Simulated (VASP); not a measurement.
# WSe2 in VASP: electric field gradients with LDA

Aim: the electric field gradients of WSe2 with LDA.

Everything below comes from runs of VASP 6.6.1. Logs are shortened: lines on timing, memory, paths and dates and some standing lists are left out, and cuts for length are marked.

## (1) The cell of the first run

The cell holds a slab with vacuum, 6 atoms: a = 3.249 Å, b = 3.249 Å, c = 23.627 Å, α = 90.00°, β = 90.00°, γ = 120.00°.

## (2) Electric field gradients, LDA

Contents of INCAR:

```
SYSTEM = WSe2
PREC = Accurate
ENCUT = 520
EDIFF = 1E-8
ISMEAR = 0
SIGMA = 0.01
LREAL = .FALSE.
LASPH = .TRUE.
NELM = 100
ALGO = Normal
ISIF = 2
LWAVE = .FALSE.
LCHARG = .FALSE.
GGA = CA
LEFG = .TRUE.
NBANDS = 35
```

Contents of KPOINTS:

```
regular mesh
0
G
  12 12 2
  0 0 0
```

Contents of POSCAR:

```
WSe2
1.0
    3.2486351983      0.0000000000      0.0000000000
   -1.6243175992      2.8134006094      0.0000000000
    0.0000000000      0.0000000000     23.6270322333
W Se
2 4
Direct
    0.6666666667      0.3333333333      0.1354757007
    0.3333333333      0.6666666667      0.8645242993
    0.3333333333      0.6666666667      0.2059024886
    0.6666666667      0.3333333333      0.9351060009
    0.3333333333      0.6666666667      0.0648939991
    0.6666666667      0.3333333333      0.7940975114
```

Potentials or basis: VASP PAW LDA potentials, release 64 (W_sv, Se).

Launch:

```console
cat potpaw_LDA.64/W_sv/POTCAR potpaw_LDA.64/Se/POTCAR > POTCAR
mpirun -np 1 vasp_std > vasp.out
```

OUTCAR:

```text
SYSTEM = WSe2
   PREC = Accurate
   ENCUT = 520
   EDIFF = 1E-8
   ISMEAR = 0
   LREAL = .FALSE.
   LASPH = .TRUE.
   NELM = 100
   ISIF = 2
   GGA = CA

 ion  position               nearest neighbor table
   1  0.667  0.333  0.135-   3 2.51   3 2.51   3 2.51   5 2.51   5 2.51   5 2.51
   2  0.333  0.667  0.865-   6 2.51   6 2.51   6 2.51   4 2.51   4 2.51   4 2.51
   3  0.333  0.667  0.206-   1 2.51   1 2.51   1 2.51
   4  0.667  0.333  0.935-   2 2.51   2 2.51   2 2.51
   5  0.333  0.667  0.065-   1 2.51   1 2.51   1 2.51
   6  0.667  0.333  0.794-   2 2.51   2 2.51   2 2.51

  LATTYP: Found a hexagonal cell.
 ALAT       =     3.2486351983
 C/A-ratio  =     7.2729102503

  Lattice vectors:

 A1 = (   3.2486351983,   0.0000000000,   0.0000000000)
 A2 = (  -1.6243175992,   2.8134006094,   0.0000000000)
 A3 = (   0.0000000000,   0.0000000000,  23.6270322333)

Analysis of symmetry for initial positions (statically):
=====================================================================
 Subroutine PRICEL returns:
 Original cell was already a primitive cell.

 Routine SETGRP: Setting up the symmetry group for a
 hexagonal supercell.

 Subroutine GETGRP returns: Found 12 space group operations
 (whereof 12 operations were pure point group operations)
 out of a pool of 24 trial point group operations.

The static configuration has the point symmetry D_3d.

Analysis of symmetry for dynamics (positions and initial velocities):
=====================================================================
 Subroutine PRICEL returns:
 Original cell was already a primitive cell.

 Routine SETGRP: Setting up the symmetry group for a
 hexagonal supercell.

 Subroutine GETGRP returns: Found 12 space group operations
 (whereof 12 operations were pure point group operations)
 out of a pool of 24 trial point group operations.

The dynamic configuration has the point symmetry D_3d.

 Subroutine INISYM returns: Found 12 space group operations
 (whereof 12 operations are pure point group operations),
 and found     1 'primitive' translations

----------------------------------------------------------------------------------------

                                     Primitive cell

  volume of cell :     215.9443

  direct lattice vectors                    reciprocal lattice vectors
     3.248635198  0.000000000  0.000000000     0.307821574  0.177720869  0.000000000
    -1.624317599  2.813400609  0.000000000     0.000000000  0.355441737  0.000000000
     0.000000000  0.000000000 23.627032233     0.000000000  0.000000000  0.042324402

  length of vectors
     3.248635198  3.248635198 23.627032233     0.355441737  0.355441737  0.042324402

  position of ions in fractional coordinates (direct lattice)
     0.666666667  0.333333333  0.135475701
     0.333333333  0.666666667  0.864524299
     0.333333333  0.666666667  0.205902489
     0.666666667  0.333333333  0.935106001
     0.333333333  0.666666667  0.064893999
     0.666666667  0.333333333  0.794097511

  ion indices of the primitive-cell ions
   primitive index   ion index
                 1           1
                 2           2
                 3           3
                 4           4
                 5           5
                 6           6

----------------------------------------------------------------------------------------

 KPOINTS: regular mesh

Automatic generation of k-mesh.
 Grid dimensions read from file:
 generate k-points for:   12   12    2

 Generating k-lattice:

  Cartesian coordinates                     Fractional coordinates (reciprocal lattice)
[... 52 lines left out ...]
   ISTART =      0    job   : 0-new  1-cont  2-samecut
   ICHARG =      2    charge: 1-file 2-atom 10-const
   ISPIN  =      1    spin polarized calculation?
   LNONCOLLINEAR =      F non collinear calculations
   LSORBIT =      F    spin-orbit coupling
   LASPH  =      T    aspherical Exc in radial PAW
   ENCUT  =  520.0 eV  38.22 Ry    6.18 a.u.   6.04  6.04 43.93*2*pi/ulx,y,z
   NELM   =    100;   NELMIN=  2; NELMDL= -5     # of ELM steps
   EDIFF  = 0.1E-07   stopping-criterion for ELM
   LREAL  =      F    real-space projection
   EDIFFG = 0.1E-06   stopping-criterion for IOM
   NSW    =      0    number of steps for IOM
   IBRION =     -1    ionic relax: 0-MD 1-quasi-New 2-CG
   NFREE  =      0    steps in history (QN), initial steepest desc. (CG)
   ISIF   =      2    stress and relaxation
   ISYM   =      2    0-nonsym 1-usesym 2-fastsym
   POTIM  = 0.5000    time-step for ionic-motion
   TEBEG  =    0.0;   TEEND  =   0.0 temperature during run
   PSTRESS=    0.0 pullay stress
   NELECT =      52.0000    total number of electrons
   NUPDOWN=      -1.0000    fix difference up-down
   EMIN   =  10.00;   EMAX   =-10.00  energy-range for DOS
   EFERMI =   0.00;   METHOD = LEGACY
   ISMEAR =     0;   SIGMA  =   0.01  broadening in eV -4-tet -1-fermi 0-gaus
   EFERMI_NEDOS =   21; number of points for ismear=-14 and -15
   IALGO  =     38    algorithm
   IMIX   =      4    mixing-type and parameters
     AMIX     =   0.40;   BMIX     =  1.00
     AMIX_MAG =   1.60;   BMIX_MAG =  1.00
  volume/ion in A,a.u.               =      35.99       242.88
  Fermi-wavevector in a.u.,A,eV,Ry     =   1.018502  1.924690 14.113964  1.037347
  Thomas-Fermi vector in A             =   2.151964
   LORBIT       =      0    0 simple, 1 ext, 2 COOP (PROOUT), +10 PAW based schemes
   GGA     = CA    functional components
   LHFCALC =     F    Hartree Fock is set to
   AEXX    =    0.0000 exact exchange contribution
   IVDW    =     0    specifies the selected vdW correction
   LEPSILON=     F    determine dielectric tensor
   LRPA    =     F    only Hartree local field effects (RPA)
 non-spin polarized calculation
 Gauss-broadening in eV      SIGMA  =   0.01
  energy-cutoff  :      520.00
  volume of cell :      215.94
 maximum number of plane-waves:      5916
   NGX = 13   NGY = 13   NGZ = 87

 number of electron      51.9999999 magnetization

 Free energy of the ion-electron system (eV)
  ---------------------------------------------------
  ext. energy  EPLUGINS =         0.00000000
  ---------------------------------------------------
  free energy    TOTEN  =       -48.37128675 eV

  energy without entropy =      -48.37128675  energy(sigma->0) =      -48.37128675

 E-fermi :   1.3311     XC(G=0):  -6.5296

 val. band max:        1.1398967766   @ k =   0.0000   0.0000   0.0000
 cond. band min:       2.4244156214   @ k =   0.1667   0.1667   0.0000
 fundamental gap:      1.2845188448
 Fermi energy:         1.3310960103

 k-point     1 :       0.0000    0.0000    0.0000
  band No.  band energies     occupation
      1     -72.5058      2.00000
      2     -72.5058      2.00000
      3     -37.0554      2.00000
      4     -37.0553      2.00000
      5     -36.8790      2.00000
      6     -36.8790      2.00000
[... 901 lines left out ...]
     34       5.5315      0.00000
     35       6.9091      0.00000

 [... further k-points ...]

------------------------ aborting loop because EDIFF is reached ----------------------------------------

  FORCE on cell =-STRESS in cart. coord.  units (eV):
  Direction    XX          YY          ZZ          XY          YZ          ZX
  --------------------------------------------------------------------------------------
  -------------------------------------------------------------------------------------
  Total        0.5205470      0.5205470      0.6753115     -0.0000000      0.0000000     -0.0000000
  in kB        3.8621474      3.8621474      5.0104076     -0.0000000      0.0000000     -0.0000000
  external PRESSURE =       4.2449008 kB  Pullay stress =       0.0000000 kB

 VOLUME and BASIS-vectors are now :
 -----------------------------------------------------------------------------
  energy-cutoff  :      520.00
  volume of cell :      215.94
      direct lattice vectors                 reciprocal lattice vectors
     3.248635198  0.000000000  0.000000000     0.307821574  0.177720869  0.000000000
    -1.624317599  2.813400609  0.000000000     0.000000000  0.355441737  0.000000000
     0.000000000  0.000000000 23.627032233     0.000000000  0.000000000  0.042324402

 POSITION                                       TOTAL-FORCE (eV/Angst)
 -----------------------------------------------------------------------------------
      1.62432      0.93780      3.20089         0.000000     -0.000000      0.000703
     -0.00000      1.87560     20.42614         0.000000      0.000000     -0.000703
     -0.00000      1.87560      4.86486        -0.000000      0.000000      0.103987
      1.62432      0.93780     22.09378        -0.000000      0.000000      0.102995
     -0.00000      1.87560      1.53325         0.000000     -0.000000     -0.102995
      1.62432      0.93780     18.76217        -0.000000      0.000000     -0.103987
 -----------------------------------------------------------------------------------
    total drift:                                0.000000      0.000000     -0.000000

  FREE ENERGIE OF THE ION-ELECTRON SYSTEM (eV)
  ---------------------------------------------------
  free  energy   TOTEN  =       -48.3712867481 eV

  energy  without entropy=      -48.3712867481  energy(sigma->0) =      -48.37128675

 Electric field gradients (V/A^2)
---------------------------------------------------------------------
 ion       V_xx      V_yy      V_zz      V_xy      V_xz      V_yz
---------------------------------------------------------------------
   1      78.077    78.077  -156.154     0.001     0.000    -0.000
   2      78.077    78.077  -156.154     0.001     0.000    -0.000
   3      43.845    43.845   -87.691     0.000    -0.000     0.000
   4      37.186    37.186   -74.371     0.000    -0.000     0.000
   5      37.186    37.186   -74.371     0.000    -0.000     0.000
   6      43.845    43.845   -87.691     0.000    -0.000     0.000
---------------------------------------------------------------------

 Electric field gradients after diagonalization (V/A^2)
 (convention: |V_zz| > |V_xx| > |V_yy|)
----------------------------------------------------------------------
 ion       V_xx      V_yy      V_zz     asymmetry (V_yy - V_xx)/ V_zz
----------------------------------------------------------------------
   1      78.078    78.076  -156.154       0.000
   2      78.078    78.076  -156.154       0.000
   3      43.845    43.845   -87.691       0.000
   4      37.186    37.186   -74.371       0.000
   5      37.186    37.186   -74.371       0.000
   6      43.845    43.845   -87.691       0.000
----------------------------------------------------------------------

           NMR quadrupolar parameters

 Cq : quadrupolar parameter    Cq=e*Q*V_zz/h
 eta: asymmetry parameters     (V_yy - V_xx)/ V_zz
 Q  : nuclear electric quadrupole moment in mb (millibarn)
----------------------------------------------------------------------
 ion       Cq(MHz)       eta       Q (mb)
----------------------------------------------------------------------
   1      -0.378       0.000       1.000
   2      -0.378       0.000       1.000
   3      -0.212       0.000       1.000
   4      -0.180       0.000       1.000
   5      -0.180       0.000       1.000
   6      -0.212       0.000       1.000
----------------------------------------------------------------------
```

It took 6.6 min on 1 thread of Intel Xeon Platinum 8488C (Sapphire Rapids), shared host; peak memory 0.4 GiB.

Results:

* Free energy: -48.3713 eV
* Largest force: 0.104 eV/Å
* Band gap on the k mesh: 1.28 eV (least direct gap 1.69 eV)
* Largest electric field gradient by atom: W -156.2; Se -87.7, -74.4 (each value once) V/Å²

Forces on the atoms (eV/Å):
```
W    0.000  0.000  0.001
W    0.000  0.000 -0.001
Se   0.000  0.000  0.104
Se   0.000  0.000  0.103
Se   0.000  0.000 -0.103
Se   0.000  0.000 -0.104
```

Levels at points of the mesh, in eV from the valence-band top:
```csv
k point,band 22,band 23,band 24,band 25,band 26,band 27,band 28,band 29,band 30,band 31
"(0.00, 0.00, 0.00)",-1.35,-1.32,-1.32,-0.78,0.00,2.93,2.93,2.97,2.97,3.12
"(0.50, 0.00, 0.00)",-2.31,-1.21,-1.14,-1.04,-0.89,2.41,2.43,2.62,2.85,3.35
"(0.00, 0.00, 0.50)",-1.35,-1.32,-1.32,-0.78,0.00,2.93,2.93,2.97,2.97,3.12
"(0.50, 0.00, 0.50)",-2.31,-1.21,-1.14,-1.04,-0.89,2.41,2.43,2.62,2.85,3.35
```

Electric field gradients, principal values (V/Å²):
```tsv
atom	least	middle	greatest (by size)
1 W	78.076	78.078	-156.154
2 W	78.076	78.078	-156.154
3 Se	43.845	43.845	-87.691
4 Se	37.186	37.186	-74.371
5 Se	37.186	37.186	-74.371
6 Se	43.845	43.845	-87.691
```

Caveat: there is no dipole correction, which matters where the two faces differ; without QUAD_EFG the Cq values of the log hold for a quadrupole moment of 1 mb, not for the nuclei; spin-orbit coupling is left out, which moves the levels of the heavy elements.
